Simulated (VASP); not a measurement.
# ErC4 (P6/mmm) in VASP: single point with PBE

Aim: the single point of ErC4 with PBE.

All numbers are computed with VASP 6.6.1; they aren't measurements. Logs are shortened: lines on timing, memory, paths and dates and some standing lists are left out, and cuts for length are marked.

### 1 The cell of the first run

It takes space group P6/mmm (No. 191, hexagonal). The conventional cell has a = 3.308 Å, b = 3.308 Å, c = 8.482 Å, α = 90.00°, β = 90.00°, γ = 120.00°. Er (site symmetry 6/mmm) has 6 Er at 3.31 Å and 14 C at 4.24 to 4.55 Å within 4.6 Å. C (site symmetry mmm) has 6 C at 1.65 Å within 2.2 Å. C (site symmetry 6/mmm) has 6 C at 1.65 Å within 2.2 Å.

The cell was generated, and may not be a known phase.

### 2 Single point, PBE

INCAR reads:

```
PREC = Accurate
ENCUT = 800
EDIFF = 1E-6
ISMEAR = 0
SIGMA = 0.1
LREAL = F
LASPH = T
NELM = 300
ALGO = All
ISIF = 2
LWAVE = F
LCHARG = F
GGA = PE
NBANDS = 27
GGA_COMPAT = F
LMAXMIX = 6
ISEARCH = 1
KPAR = 4
```

KPOINTS reads:

```
regular mesh
0
Gamma
  6 6 2
```

POSCAR reads:

```
ErC4
1.0
    3.3080921400      0.0000000000      0.0000000000
   -1.6540460700      2.8648918300      0.0000000000
    0.0000000000      0.0000000000      8.4819803500
Er C
1 4
Direct
    0.0000000000      0.0000000000      0.0000000000
    0.5000000000      0.0000000000      0.5000000000
    0.0000000000      0.5000000000      0.5000000000
    0.5000000000      0.5000000000      0.5000000000
    0.0000000000      0.0000000000      0.5000000000
```

Potentials or basis: VASP PAW PBE potentials, release 64 (Er, C).

Run with:

```bash
> cat potpaw_PBE.64/Er/POTCAR potpaw_PBE.64/C/POTCAR > POTCAR
> mpirun -np 4 vasp_std > vasp.out
```

OUTCAR:

```text
PREC = Accurate
   ENCUT = 800
   EDIFF = 1E-6
   ISMEAR = 0
   LREAL = F
   LASPH = T
   NELM = 300
   ISIF = 2
   GGA = PE

 ion  position               nearest neighbor table
   1  0.000  0.000  0.000-
   2  0.500  0.000  0.500-   3 1.65   4 1.65   4 1.65   3 1.65   5 1.65   5 1.65
   3  0.000  0.500  0.500-   2 1.65   5 1.65   5 1.65   2 1.65   4 1.65   4 1.65
   4  0.500  0.500  0.500-   2 1.65   5 1.65   2 1.65   5 1.65   3 1.65   3 1.65
   5  0.000  0.000  0.500-   3 1.65   4 1.65   3 1.65   4 1.65   2 1.65   2 1.65

  LATTYP: Found a hexagonal cell.
 ALAT       =     3.3080921400
 C/A-ratio  =     2.5640097044

  Lattice vectors:

 A1 = (   3.3080921400,   0.0000000000,   0.0000000000)
 A2 = (  -1.6540460700,   2.8648918300,   0.0000000000)
 A3 = (   0.0000000000,   0.0000000000,   8.4819803500)

Analysis of symmetry for initial positions (statically):
=====================================================================
 Subroutine PRICEL returns:
 Original cell was already a primitive cell.

 Routine SETGRP: Setting up the symmetry group for a
 hexagonal supercell.

 Subroutine GETGRP returns: Found 24 space group operations
 (whereof 24 operations were pure point group operations)
 out of a pool of 24 trial point group operations.

The static configuration has the point symmetry D_6h.

Analysis of symmetry for dynamics (positions and initial velocities):
=====================================================================
 Subroutine PRICEL returns:
 Original cell was already a primitive cell.

 Routine SETGRP: Setting up the symmetry group for a
 hexagonal supercell.

 Subroutine GETGRP returns: Found 24 space group operations
 (whereof 24 operations were pure point group operations)
 out of a pool of 24 trial point group operations.

The dynamic configuration has the point symmetry D_6h.

 Subroutine INISYM returns: Found 24 space group operations
 (whereof 24 operations are pure point group operations),
 and found     1 'primitive' translations

----------------------------------------------------------------------------------------

                                     Primitive cell

  volume of cell :      80.3865

  direct lattice vectors                    reciprocal lattice vectors
     3.308092140  0.000000000  0.000000000     0.302289041  0.174526659  0.000000000
    -1.654046070  2.864891830  0.000000000     0.000000000  0.349053318  0.000000000
     0.000000000  0.000000000  8.481980350     0.000000000  0.000000000  0.117896996

  length of vectors
     3.308092140  3.308092139  8.481980350     0.349053318  0.349053318  0.117896996

  position of ions in fractional coordinates (direct lattice)
     0.000000000  0.000000000  0.000000000
     0.500000000  0.000000000  0.500000000
     0.000000000  0.500000000  0.500000000
     0.500000000  0.500000000  0.500000000
     0.000000000  0.000000000  0.500000000

  ion indices of the primitive-cell ions
   primitive index   ion index
                 1           1
                 2           2
                 3           3
                 4           4
                 5           5

----------------------------------------------------------------------------------------

 KPOINTS: regular mesh

Automatic generation of k-mesh.
 Grid dimensions read from file:
 generate k-points for:    6    6    2

 Generating k-lattice:

  Cartesian coordinates                     Fractional coordinates (reciprocal lattice)
     0.050381507  0.029087777  0.000000000     0.166666667  0.000000000  0.000000000
     0.000000000  0.058175553  0.000000000     0.000000000  0.166666667  0.000000000
     0.000000000  0.000000000  0.058948498     0.000000000  0.000000000  0.500000000

  Length of vectors
     0.058175553  0.058175553  0.058948498

  Shift w.r.t. Gamma in fractional coordinates (k-lattice)
     0.000000000  0.000000000  0.000000000

 Subroutine IBZKPT returns following result:
 ===========================================

 Found     14 irreducible k-points:

 Following reciprocal coordinates:
            Coordinates               Weight
  0.000000  0.000000  0.000000      1.000000
  0.166667  0.000000  0.000000      6.000000
  0.333333  0.000000  0.000000      6.000000
  0.500000  0.000000  0.000000      3.000000
  0.166667  0.166667  0.000000      6.000000
  0.333333  0.166667  0.000000     12.000000
  0.333333  0.333333  0.000000      2.000000
  0.000000  0.000000  0.500000      1.000000
  0.166667  0.000000  0.500000      6.000000
  0.333333  0.000000  0.500000      6.000000
  0.500000  0.000000  0.500000      3.000000
  0.166667  0.166667  0.500000      6.000000
  0.333333  0.166667  0.500000     12.000000
  0.333333  0.333333  0.500000      2.000000
   k-points           NKPTS =     14   k-points in BZ     NKDIM =     14   number of bands    NBANDS=     27
   number of dos      NEDOS =    301   number of ions     NIONS =      5
   total plane-waves  NPLWV =  81920
   dimension x,y,z NGX =    32 NGY =   32 NGZ =   80
   dimension x,y,z NGXF=    64 NGYF=   64 NGZF=  160
   ions per type =               1   4
   NGX,Y,Z   is equivalent  to a cutoff of  16.08, 16.08, 15.68 a.u.
   NGXF,Y,Z  is equivalent  to a cutoff of  32.16, 32.16, 31.36 a.u.
 SYSTEM =  unknown system
   PREC   = accura    normal or accurate (medium, high low for compatibility)
   ISTART =      0    job   : 0-new  1-cont  2-samecut
   ICHARG =      2    charge: 1-file 2-atom 10-const
   ISPIN  =      1    spin polarized calculation?
   LNONCOLLINEAR =      F non collinear calculations
   LSORBIT =      F    spin-orbit coupling
   LASPH  =      T    aspherical Exc in radial PAW
   ENCUT  =  800.0 eV  58.80 Ry    7.67 a.u.   7.63  7.63 19.56*2*pi/ulx,y,z
   NELM   =    300;   NELMIN=  2; NELMDL= -5     # of ELM steps
   EDIFF  = 0.1E-05   stopping-criterion for ELM
   LREAL  =      F    real-space projection
   EDIFFG = 0.1E-04   stopping-criterion for IOM
   NSW    =      0    number of steps for IOM
   IBRION =     -1    ionic relax: 0-MD 1-quasi-New 2-CG
   NFREE  =      0    steps in history (QN), initial steepest desc. (CG)
   ISIF   =      2    stress and relaxation
   ISYM   =      2    0-nonsym 1-usesym 2-fastsym
   POTIM  = 0.5000    time-step for ionic-motion
   TEBEG  =    0.0;   TEEND  =   0.0 temperature during run
   PSTRESS=    0.0 pullay stress
   NELECT =      38.0000    total number of electrons
   NUPDOWN=      -1.0000    fix difference up-down
   EMIN   =  10.00;   EMAX   =-10.00  energy-range for DOS
   EFERMI =   0.00;   METHOD = LEGACY
   ISMEAR =     0;   SIGMA  =   0.10  broadening in eV -4-tet -1-fermi 0-gaus
   EFERMI_NEDOS =   21; number of points for ismear=-14 and -15
   IALGO  =     58    algorithm
   IMIX   =      4    mixing-type and parameters
     AMIX     =   0.40;   BMIX     =  1.00
     AMIX_MAG =   1.60;   BMIX_MAG =  1.00
  volume/ion in A,a.u.               =      16.08       108.49
  Fermi-wavevector in a.u.,A,eV,Ry     =   1.275288  2.409945 22.127970  1.626360
  Thomas-Fermi vector in A             =   2.408009
   LORBIT       =      0    0 simple, 1 ext, 2 COOP (PROOUT), +10 PAW based schemes
   GGA     = PE    functional components
   LHFCALC =     F    Hartree Fock is set to
   AEXX    =    0.0000 exact exchange contribution
   IVDW    =     0    specifies the selected vdW correction
   LEPSILON=     F    determine dielectric tensor
   LRPA    =     F    only Hartree local field effects (RPA)
 non-spin polarized calculation
 Gauss-broadening in eV      SIGMA  =   0.10
  energy-cutoff  :      800.00
  volume of cell :       80.39
 maximum number of plane-waves:      4168
 NGX is ok and might be reduce to    32

 number of electron      38.0000002 magnetization

 Free energy of the ion-electron system (eV)
  ---------------------------------------------------
  ext. energy  EPLUGINS =         0.00000000
  ---------------------------------------------------
  free energy    TOTEN  =       -23.74447743 eV

  energy without entropy =      -23.58027986  energy(sigma->0) =      -23.66237865

 E-fermi :   3.3523     XC(G=0):  -9.0337

 val. band max:        3.3523440786   @ k =   0.5000   0.0000   0.5000
 cond. band min:       3.3937218389   @ k =   0.1667   0.1667   0.0000
 fundamental gap:      0.0413777604
 Fermi energy:         3.3523031929

 k-point     1 :       0.0000    0.0000    0.0000
  band No.  band energies     occupation
      1     -45.0055      2.00000
      2     -19.5541      2.00000
      3     -19.4132      2.00000
      4     -18.9650      2.00000
      5     -18.9650      2.00000
      6      -8.9418      2.00000
[... 19 lines left out ...]
     26       6.5522      0.00000
     27       6.5522      0.00000

 k-point     2 :       0.1667    0.0000    0.0000
  band No.  band energies     occupation
      1     -44.9873      2.00000
      2     -19.5178      2.00000
      3     -19.2094      2.00000
      4     -19.0399      2.00000
      5     -19.0190      2.00000
      6     -10.7318      2.00000
[... 19 lines left out ...]
     26       5.7499      0.00000
     27       7.4314      0.00000

 k-point     3 :       0.3333    0.0000    0.0000
  band No.  band energies     occupation
      1     -44.9508      2.00000
      2     -19.6674      2.00000
      3     -19.4443      2.00000
      4     -19.1251      2.00000
      5     -17.9252      2.00000
      6     -13.6029      2.00000
[... 19 lines left out ...]
     26       6.2187      0.00000
     27       8.8109      0.00000

 k-point     4 :       0.5000    0.0000    0.0000
  band No.  band energies     occupation
      1     -44.9324      2.00000
      2     -19.8831      2.00000
      3     -19.4071      2.00000
      4     -19.1772      2.00000
      5     -16.0915      2.00000
      6     -16.0891      2.00000
[... 19 lines left out ...]
     26       6.9410      0.00000
     27       7.0690      0.00000
[... 216 lines left out ...]
      4     -19.1470      2.00000
      5     -18.2953      2.00000
      6     -11.8861      2.00000
[... 19 lines left out ...]
     26       6.8196      0.00000
     27       7.8918      0.00000

 k-point    13 :       0.3333    0.1667    0.5000
  band No.  band energies     occupation
      1     -44.9324      2.00000
      2     -19.7701      2.00000
      3     -19.4073      2.00000
      4     -19.3044      2.00000
      5     -16.8173      2.00000
      6     -14.6399      2.00000
[... 19 lines left out ...]
     26       6.6901      0.00000
     27       7.5995      0.00000

 k-point    14 :       0.3333    0.3333    0.5000
  band No.  band energies     occupation
      1     -44.9232      2.00000
      2     -19.6110      2.00000
      3     -19.6110      2.00000
      4     -19.3887      2.00000
      5     -14.9886      2.00000
      6     -14.9853      2.00000
[... 19 lines left out ...]
     26       8.6740      0.00000
     27       9.6010      0.00000

------------------------ aborting loop because EDIFF is reached ----------------------------------------

  FORCE on cell =-STRESS in cart. coord.  units (eV):
  Direction    XX          YY          ZZ          XY          YZ          ZX
  --------------------------------------------------------------------------------------
  -------------------------------------------------------------------------------------
  Total        8.0035594      8.0035594     -0.7686530      0.0000000      0.0000000      0.0000000
  in kB      159.5183557    159.5183555    -15.3199669      0.0000000      0.0000000      0.0000000
  external PRESSURE =     101.2389148 kB  Pullay stress =       0.0000000 kB

 VOLUME and BASIS-vectors are now :
 -----------------------------------------------------------------------------
  energy-cutoff  :      800.00
  volume of cell :       80.39
      direct lattice vectors                 reciprocal lattice vectors
     3.308092140  0.000000000  0.000000000     0.302289041  0.174526659  0.000000000
    -1.654046070  2.864891830  0.000000000     0.000000000  0.349053318  0.000000000
     0.000000000  0.000000000  8.481980350     0.000000000  0.000000000  0.117896996

 POSITION                                       TOTAL-FORCE (eV/Angst)
 -----------------------------------------------------------------------------------
      0.00000      0.00000      0.00000         0.000000      0.000000      0.000000
      1.65405      0.00000      4.24099        -0.000000      0.000000      0.000000
     -0.82702      1.43245      4.24099         0.000000      0.000000      0.000000
      0.82702      1.43245      4.24099         0.000000      0.000000      0.000000
      0.00000      0.00000      4.24099         0.000000      0.000000      0.000000
 -----------------------------------------------------------------------------------
    total drift:                                0.000000      0.000000      0.000000

  FREE ENERGIE OF THE ION-ELECTRON SYSTEM (eV)
  ---------------------------------------------------
  free  energy   TOTEN  =       -23.7444774313 eV

  energy  without entropy=      -23.5802893521  energy(sigma->0) =      -23.66238339
```

Run time: 4.3 min. Hardware: 4 MPI ranks of Intel Xeon Platinum 8259CL at 2.50GHz (Skylake/Cascade Lake), shared host; peak memory 0.34 GiB.

Results:

- Free energy: -23.7445 eV
- Pressure: 10.1 GPa
- Band gap on the k mesh: zero (bands 19 and 20 overlap by 0.02 eV)

Stress tensor (GPa, compression positive):
```
15.95  0.00  0.00
 0.00 15.95  0.00
 0.00  0.00 -1.53
```

Caveat: the k points lie up to 0.37 Å⁻¹ apart; spin-orbit coupling is left out, which moves the levels of the heavy elements; semilocal functionals describe open f shells poorly, which spoils levels, moments and volumes. Spin polarisation is off, so any magnetic state and its effect on volume and gap are missing.

The gap in the log of VASP goes by the Fermi energy; the results here count the filled bands.